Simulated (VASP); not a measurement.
# Si8O in VASP: a series of runs

Runs on Si8O. Level: PBE+D3(BJ). Tasks: single point.

All numbers are computed with VASP 6.6.1; they aren't measurements. Logs are shortened: lines on timing, memory, paths and dates and some standing lists are left out, and cuts for length are marked.

## 1. The cell of the first run

The cell holds a slab with vacuum, 9 atoms: a = 3.816 Å, b = 6.313 Å, c = 21.232 Å, α = 90.00°, β = 90.00°, γ = 90.00°.

## 2. Single point, PBE+D3(BJ), collinear spin, ferromagnetic start

Input file INCAR:

```
ALGO = Normal ; DIPOL = 0.5 0.5 0.313
EDIFF = 1E-7 ; ENCUT = 520
GGA = PE ; IDIPOL = 3
ISIF = 2 ; ISMEAR = 0
ISPIN = 2 ; IVDW = 12
LASPH = True ; LCHARG = False
LDIPOL = True ; LORBIT = 11
LREAL = False ; LWAVE = False
MAGMOM = 0 0 0 0 0 0 0 0 2 ; NBANDS = 33
NELM = 150 ; PREC = Accurate
SIGMA = 0.05
```

Input file KPOINTS:

```
k-points
0
Gamma
  7 4 1
```

Input file POSCAR:

```
Si8O
1.0
    3.8155170162      0.0000000000      0.0000000000
    0.0000000000      6.3129357571      0.0000000000
    0.0000000000      0.0000000000     21.2318711493
Si O
8 1
Direct
    0.0000000000      0.9369021391      0.1883960190
    0.0000000000      0.5630978609      0.1883960190
    0.5000000000      0.4369021391      0.2402729770
    0.5000000000      0.0630978609      0.2402729770
    0.5000000000      0.9332664458      0.3446595289
    0.5000000000      0.5667335542      0.3446595289
    0.0000000000      0.4266292824      0.3877129383
    0.0000000000      0.0733707176      0.3877129383
    0.1666666667      0.5932959490      0.4913307488
```

Potentials or basis: VASP PAW PBE potentials, release 64 (Si, O).

Command:

```
cat potpaw_PBE.64/Si/POTCAR potpaw_PBE.64/O/POTCAR > POTCAR
mpirun -np 1 vasp_std > vasp.out
```

OUTCAR:

```text
EDIFF = 1E-7
   ENCUT = 520
   GGA = PE
   ISIF = 2
   ISMEAR = 0
   ISPIN = 2
   IVDW = 12
   LASPH = True
   LORBIT = 11
   LREAL = False
   NELM = 150
   PREC = Accurate
 IVDW          = 12

 ion  position               nearest neighbor table
   1  0.000  0.937  0.188-   4 2.34   4 2.34   2 2.36
   2  0.000  0.563  0.188-   3 2.34   3 2.34   1 2.36
   3  0.500  0.437  0.240-   2 2.34   2 2.34   4 2.36   6 2.36
   4  0.500  0.063  0.240-   1 2.34   1 2.34   3 2.36   5 2.36
   5  0.500  0.933  0.345-   8 2.29   8 2.29   6 2.31   4 2.36
   6  0.500  0.567  0.345-   7 2.29   7 2.29   5 2.31   3 2.36
   7  0.000  0.427  0.388-   8 2.23   6 2.29   6 2.29   9 2.52
   8  0.000  0.073  0.388-   7 2.23   5 2.29   5 2.29
   9  0.167  0.593  0.491-   7 2.52

  LATTYP: Found a simple orthorhombic cell.
 ALAT       =     3.8155170162
 B/A-ratio  =     1.6545426820
 C/A-ratio  =     5.5646118361

  Lattice vectors:

 A1 = (   3.8155170162,   0.0000000000,   0.0000000000)
 A2 = (   0.0000000000,   6.3129357571,   0.0000000000)
 A3 = (   0.0000000000,   0.0000000000,  21.2318711493)

Analysis of symmetry for initial positions (statically):
=====================================================================
 Subroutine PRICEL returns:
 Original cell was already a primitive cell.

 Routine SETGRP: Setting up the symmetry group for a
 simple orthorhombic supercell.

 Subroutine GETGRP returns: Found  1 space group operations
 (whereof  1 operations were pure point group operations)
 out of a pool of  8 trial point group operations.

The static configuration has the point symmetry C_1 .

Analysis of symmetry for dynamics (positions and initial velocities):
=====================================================================
 Subroutine PRICEL returns:
 Original cell was already a primitive cell.

 Routine SETGRP: Setting up the symmetry group for a
 simple orthorhombic supercell.

 Subroutine GETGRP returns: Found  1 space group operations
 (whereof  1 operations were pure point group operations)
 out of a pool of  8 trial point group operations.

The dynamic configuration has the point symmetry C_1 .

Analysis of structural, dynamic, and magnetic symmetry:
=====================================================================
 Subroutine PRICEL returns:
 Original cell was already a primitive cell.

 Routine SETGRP: Setting up the symmetry group for a
 simple orthorhombic supercell.

 Subroutine GETGRP returns: Found  1 space group operations
 (whereof  1 operations were pure point group operations)
 out of a pool of  8 trial point group operations.

The overall configuration has the point symmetry C_1 .

 Subroutine INISYM returns: Found  1 space group operations
 (whereof  1 operations are pure point group operations),
 and found     1 'primitive' translations

----------------------------------------------------------------------------------------

                                     Primitive cell

  volume of cell :     511.4145

  direct lattice vectors                    reciprocal lattice vectors
     3.815517016  0.000000000  0.000000000     0.262087679  0.000000000  0.000000000
     0.000000000  6.312935757  0.000000000     0.000000000  0.158404907  0.000000000
     0.000000000  0.000000000 21.231871149     0.000000000  0.000000000  0.047099005

  length of vectors
     3.815517016  6.312935757 21.231871149     0.262087679  0.158404907  0.047099005

  position of ions in fractional coordinates (direct lattice)
     0.000000000  0.936902139  0.188396019
     0.000000000  0.563097861  0.188396019
     0.500000000  0.436902139  0.240272977
     0.500000000  0.063097861  0.240272977
     0.500000000  0.933266446  0.344659529
     0.500000000  0.566733554  0.344659529
     0.000000000  0.426629282  0.387712938
     0.000000000  0.073370718  0.387712938
     0.166666667  0.593295949  0.491330749

[... 62 lines left out ...]
   NGXF,Y,Z  is equivalent  to a cutoff of  24.40, 25.28, 25.06 a.u.
 SYSTEM =  unknown system
   PREC   = accura    normal or accurate (medium, high low for compatibility)
   ISTART =      0    job   : 0-new  1-cont  2-samecut
   ICHARG =      2    charge: 1-file 2-atom 10-const
   ISPIN  =      2    spin polarized calculation?
   LNONCOLLINEAR =      F non collinear calculations
   LSORBIT =      F    spin-orbit coupling
   LASPH  =      T    aspherical Exc in radial PAW
   ENCUT  =  520.0 eV  38.22 Ry    6.18 a.u.   7.09 11.74 39.48*2*pi/ulx,y,z
   NELM   =    150;   NELMIN=  2; NELMDL= -5     # of ELM steps
   EDIFF  = 0.1E-06   stopping-criterion for ELM
   LREAL  =      F    real-space projection
   EDIFFG = 0.1E-05   stopping-criterion for IOM
   NSW    =      0    number of steps for IOM
   IBRION =     -1    ionic relax: 0-MD 1-quasi-New 2-CG
   NFREE  =      0    steps in history (QN), initial steepest desc. (CG)
   ISIF   =      2    stress and relaxation
   ISYM   =      2    0-nonsym 1-usesym 2-fastsym
   POTIM  = 0.5000    time-step for ionic-motion
   TEBEG  =    0.0;   TEEND  =   0.0 temperature during run
   PSTRESS=    0.0 pullay stress
   NELECT =      38.0000    total number of electrons
   NUPDOWN=      -1.0000    fix difference up-down
   EMIN   =  10.00;   EMAX   =-10.00  energy-range for DOS
   EFERMI =   0.00;   METHOD = LEGACY
   ISMEAR =     0;   SIGMA  =   0.05  broadening in eV -4-tet -1-fermi 0-gaus
   EFERMI_NEDOS =   21; number of points for ismear=-14 and -15
   IALGO  =     38    algorithm
   IMIX   =      4    mixing-type and parameters
     AMIX     =   0.40;   BMIX     =  1.00
     AMIX_MAG =   1.60;   BMIX_MAG =  1.00
  volume/ion in A,a.u.               =      56.82       383.47
  Fermi-wavevector in a.u.,A,eV,Ry     =   0.688248  1.300600  6.444882  0.473685
  Thomas-Fermi vector in A             =   1.768994
   LORBIT       =     11    0 simple, 1 ext, 2 COOP (PROOUT), +10 PAW based schemes
   GGA     = PE    functional components
   LHFCALC =     F    Hartree Fock is set to
   AEXX    =    0.0000 exact exchange contribution
   IVDW    =    12    specifies the selected vdW correction
   LEPSILON=     F    determine dielectric tensor
   LRPA    =     F    only Hartree local field effects (RPA)
 spin polarized calculation
 Gauss-broadening in eV      SIGMA  =   0.05
  energy-cutoff  :      520.00
  volume of cell :      511.41
 maximum number of plane-waves:     13806
   NGX = 15   NGY = 23   NGZ = 79

 dipolmoment           0.000000      0.000000     -0.066894 electrons x Angstroem

 number of electron      38.0000000 magnetization       1.4555865

 dipolmoment           0.000000      0.000000      0.301687 electrons x Angstroem

 Free energy of the ion-electron system (eV)
  ---------------------------------------------------
  ext. energy  EPLUGINS =         0.00000000
  ---------------------------------------------------
  free energy    TOTEN  =       -42.82190225 eV

  energy without entropy =      -42.81890785  energy(sigma->0) =      -42.82040505

 E-fermi :  -2.1186     XC(G=0):  -3.8907

 val. band max:       -2.1217430078   @ k =   0.4286   0.0000   0.0000
 cond. band min:      -2.1177466385   @ k =   0.0000   0.5000   0.0000
 fundamental gap:      0.0039963693
 Fermi energy:        -2.1185588685

 spin component 1

 k-point     1 :       0.0000    0.0000    0.0000
  band No.  band energies     occupation
      1     -19.0509      1.00000
      2     -13.7822      1.00000
      3     -12.4412      1.00000
      4     -11.4031      1.00000
      5      -9.9891      1.00000
      6      -9.4166      1.00000
[... 499 lines left out ...]
     30       2.8198      0.00000
     31       3.0383      0.00000
 Fermi energy:        -2.1185588685

 spin component 2

 k-point     1 :       0.0000    0.0000    0.0000
  band No.  band energies     occupation
      1     -16.8768      1.00000
      2     -13.7470      1.00000
      3     -12.4209      1.00000
      4     -11.3808      1.00000
      5      -9.9722      1.00000
      6      -9.3674      1.00000
[... 499 lines left out ...]
     30       2.8685      0.00000
     31       3.0655      0.00000
 [bands above 31 left out]

------------------------ aborting loop because EDIFF is reached ----------------------------------------

 vacuum level on the upper side and lower side of the slab       (xc-potential included)         1.096        -1.112

 Edisp (eV)   -2.17079

 E8    (eV) :    -0.9322

  FORCE on cell =-STRESS in cart. coord.  units (eV):
  Direction    XX          YY          ZZ          XY          YZ          ZX
  --------------------------------------------------------------------------------------
  -------------------------------------------------------------------------------------
  Total       1.37565    -1.45774    -5.47491    -0.60806    -2.02679    -1.49534
  in kB       4.30970    -4.56687   -17.15199    -1.90495    -6.34960    -4.68464
  external pressure =       -5.80 kB  Pullay stress =        0.00 kB

 VOLUME and BASIS-vectors are now :
 -----------------------------------------------------------------------------
  energy-cutoff  :      520.00
  volume of cell :      511.41
      direct lattice vectors                 reciprocal lattice vectors
     3.815517016  0.000000000  0.000000000     0.262087679  0.000000000  0.000000000
     0.000000000  6.312935757  0.000000000     0.000000000  0.158404907  0.000000000
     0.000000000  0.000000000 21.231871149     0.000000000  0.000000000  0.047099005

 POSITION                                       TOTAL-FORCE (eV/Angst)
 -----------------------------------------------------------------------------------
      0.00000      5.91460      4.00000         0.005135     -0.720277      0.554093
      0.00000      3.55480      4.00000         0.013136      0.713830      0.584656
      1.90776      2.75814      5.10144         0.042373     -0.000513     -0.579223
      1.90776      0.39833      5.10144        -0.006456      0.040293     -0.674694
      1.90776      5.89165      7.31777        -0.006142      0.010542      0.082852
      1.90776      3.57775      7.31777        -0.043400      0.110880     -0.204893
      0.00000      2.69328      8.23187         0.582771      1.432528      2.136257
      0.00000      0.46318      8.23187         0.026878     -0.759962      0.217148
      0.63592      3.74544     10.43187        -0.614295     -0.827321     -2.116197
 -----------------------------------------------------------------------------------
    total drift:                                0.000001      0.000006      0.000149

  FREE ENERGIE OF THE ION-ELECTRON SYSTEM (eV)
  ---------------------------------------------------
  free  energy   TOTEN  =       -44.9926889292 eV

  energy  without entropy=      -44.9896945368  energy(sigma->0) =      -44.99119173

 vacuum level on the upper side and lower side of the slab         4.897         2.634

 total charge

# of ion       s       p       d       tot
------------------------------------------
    1        0.792   0.849   0.000   1.641
    2        0.790   0.853   0.000   1.643
    3        0.758   0.914   0.000   1.672
    4        0.764   0.904   0.000   1.667
    5        0.758   0.944   0.000   1.702
    6        0.758   0.952   0.000   1.710
    7        0.771   0.868   0.000   1.639
    8        0.791   0.896   0.000   1.687
    9        1.612   3.023   0.000   4.634
--------------------------------------------------
tot          7.794  10.202   0.000  17.996

 magnetization (x)

# of ion       s       p       d       tot
------------------------------------------
    1       -0.007  -0.025   0.000  -0.032
    2        0.001   0.016   0.000   0.017
    3       -0.001  -0.002   0.000  -0.002
    4        0.004   0.004   0.000   0.008
    5       -0.002  -0.005   0.000  -0.006
    6        0.001   0.007   0.000   0.009
    7       -0.004  -0.025   0.000  -0.029
    8        0.011   0.077   0.000   0.088
    9        0.011   0.994   0.000   1.005
--------------------------------------------------
tot          0.015   1.042   0.000   1.057
```

Run time: 18 min. Hardware: 1 thread of AMD EPYC 9R45 (Zen 5), shared host; peak memory 0.85 GiB.

Results:

| Quantity | Value |
| --- | --- |
| Free energy | -44.9927 eV |
| Largest force | 2.637 eV/Å |
| Net moment | 1.46 μB per cell |
| Site moments | Si -0.03, +0.02, -0.00, +0.01, -0.01, +0.09 (each value once); O +1.00 μB |
| Valence electrons inside the program's atomic spheres | Si 1.64, 1.67, 1.70, 1.71, 1.69 (each value once); O 4.63 |
| Dispersion energy per atom | -0.241 eV |

Forces in eV/Å, atoms in the order of the input:
```
Si   0.005 -0.720  0.554
Si   0.013  0.714  0.585
Si   0.042 -0.001 -0.579
Si  -0.006  0.040 -0.675
Si  -0.006  0.011  0.083
Si  -0.043  0.111 -0.205
Si   0.583  1.433  2.136
Si   0.027 -0.760  0.217
O   -0.614 -0.827 -2.116
```

(Continued in part 2 of 2.)
